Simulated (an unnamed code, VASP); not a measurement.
**SnO2 in VASP and in the unnamed code**

```xyz
12
Lattice="-3.2134 3.3811 3.3726 3.2134 -3.3811 3.3726 3.1572 3.3272 -3.3726" Properties=species:S:1:pos:R:3 pbc="T T T"
Sn   -0.0421    5.0313    1.6863
Sn    3.1994   -1.7040    1.6863
Sn    1.5786    1.6636    1.6863
Sn   -1.6067    1.6906    1.6863
O     1.5786    1.6636   -0.3784
O     3.1704    2.9500    1.6863
O     4.7639    1.6367   -0.3784
O     3.1721    0.3502    1.6863
O    -0.0149    2.9770    1.6863
O    -0.0132    0.3772    1.6863
O    -1.6067    1.6906    3.7510
O     1.5786    1.6636    3.7510
```

Alike in both runs: task single point; functional LDA; k mesh 6 × 6 × 6; occupations gaussian, width 0.02 eV; no spin polarisation.

|  | VASP | unnamed code |
| --- | --- | --- |
| version | VASP 6.6.1 | unnamed code |
| potentials or method | VASP PAW LDA potentials, release 64 (Sn_d, O) | scalar-relativistic, plane waves, PAW |
| plane-wave cutoff (eV) | 520 | 420 |
| valence electrons in the cell | 104 | 104 |

VASP gave:

* gap on the k mesh at the Fermi level (eV): 1.07
* least direct gap on the mesh (eV): 1.07
* pressure (GPa): -1.3
* traceless stress, the component that is largest in VASP (GPa): -1.67
* rms of the force components (eV/Å): 0.012

Which values does the unnamed code return?

gap on the k mesh at the Fermi level (eV): 1.04; least direct gap on the mesh (eV): 1.04; pressure (GPa): -2.3; traceless stress, the component that is largest in VASP (GPa): -1.50; rms of the force components (eV/Å): 0.000.

LDA's correlation is that of Perdew and Zunger in VASP and of Perdew and Wang (1992) in the unnamed code. Atom by atom the forces differ by 0.012 eV/Å (rms over components). The unnamed code's warnings: structure snapped to symmetry.

How long it took:

|  | VASP | unnamed code |
| --- | --- | --- |
| wall time | not given | 38 s |
| run on | 1 core | 2 threads |
| processor | Intel Xeon 6975P-C (Granite Rapids) | Arm Neoverse V1 |
| launch command | `mpirun -np 1 vasp_std > vasp.out` | `dft run input.yaml --threads 2 --pin off --max-ram 5120MiB --backend cpu --events-out ev --progress --plain --runs-dir out` |

Each time is that of a single run on a shared host, so it is rough. A run may also have computed things that aren't shown. The unnamed code was a development build. These times show the scale of the cost.
